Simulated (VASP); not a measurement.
Input of a VASP 6.6.1 run:

File INCAR:

```
SYSTEM = Sn
  PREC = Accurate
  ENCUT = 600
  EDIFF = 1E-6
  ISMEAR = -1
  SIGMA = 0.05
  LREAL = .FALSE.
  LASPH = .TRUE.
  NELM = 60
  ALGO = Normal
  ISIF = 3
  LWAVE = .FALSE.
  LCHARG = .FALSE.
  GGA = PE
  IVDW = 12
  IBRION = 2
  NSW = 60
  EDIFFG = -0.01
```

KPOINTS

```
Automatic mesh
0
G
  11 11 11
  0 0 0
```

POSCAR

```
Sn
1.0
   -1.7265390000      1.7755470000      2.3383420000
    1.7265390000     -1.7755470000      2.3383420000
    1.7265390000      1.7755470000     -2.3383420000
Sn
1
Direct
    0.0000000000      0.0000000000      0.0000000000
```

Potentials or basis: VASP PAW PBE potentials, release 64 (Sn_d).

Launch:

```bash
$ cat potpaw_PBE.64/Sn_d/POTCAR > POTCAR
$ mpirun -np 1 vasp_std > vasp.out
```

Predict the relaxed cell.

a = 3.341 Å, b = 3.341 Å, c = 3.341 Å, α = 118.76°, β = 118.74°, γ = 92.18°.

Estimate the dispersion energy per atom.

-0.390 eV.

Final structure:
```xyz
1
Lattice="-1.7018 1.7025 2.3173 1.7018 -1.7025 2.3173 1.7018 1.7025 -2.3173" Properties=species:S:1:pos:R:3 pbc="T T T"
Sn    0.0000    0.0000    0.0000
```

The PBE+D3(BJ) cell relaxation behind this took 5.8 min (wall time) on one MPI rank of Intel Xeon Platinum 8259CL (Skylake/Cascade Lake). The host was shared with other jobs.
